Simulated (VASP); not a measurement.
Wanted: the native input for a VASP 6.6.1 run.

```
Task                   : single point
Functional             : PBE
Dispersion             : D3(BJ)
Potentials or basis    : VASP PAW PBE potentials, release 64 (Si, Ru_pv)
Cutoff                 : 500 eV
k mesh                 : 6 × 6 × 6
Occupations            : gaussian, width 0.1 eV
Spin                   : no spin polarisation
Dipole correction      : no
Further INCAR settings : ALGO = Normal; EDIFF = 1e-06; NBANDS = 16
```

The structure of SiRu (d3) lies in POSCAR:

```
SiRu
1.0
    2.9161240700      0.0000000000      0.0000000000
    0.0000000000      2.9161240700      0.0000000000
    0.0000000000      0.0000000000      2.9161240700
Si Ru
1 1
Direct
    0.5000000000      0.5000000000      0.5000000000
    0.0000000000      0.0000000000      0.0000000000
```

These files were run (other wordings do the same):

INCAR

```
PREC = Accurate
ENCUT = 500
EDIFF = 1E-6
ISMEAR = 0
SIGMA = 0.1
LREAL = False
LASPH = True
NELM = 120
ALGO = Normal
ISIF = 2
LWAVE = False
LCHARG = False
GGA = PE
IVDW = 12
NBANDS = 16
GGA_COMPAT = False
```

KPOINTS

```
regular mesh
0
Gamma
  6 6 6
```

Potentials or basis: VASP PAW PBE potentials, release 64 (Si, Ru_pv).

Launch:

```console
$ cat potpaw_PBE.64/Si/POTCAR potpaw_PBE.64/Ru_pv/POTCAR > POTCAR
$ mpirun -np 1 vasp_std > vasp.out
```

Results of the run:

| Item | Value |
| --- | --- |
| Pressure | -1.9 GPa |
| Band gap on the k mesh | zero (band 9 reaches 14.19 eV, above the bottom of band 10 at 13.90 eV) |
| Dispersion energy per atom | -0.588 eV |

Caveat: pairwise dispersion overbinds metals, which lowers pressure and volume.

It took 4.9 s on 1 thread of Intel(R) Xeon(R) Platinum 8375C CPU @ 2.90GHz (Ice Lake), with other jobs on the host, peak memory 0.15 GiB.
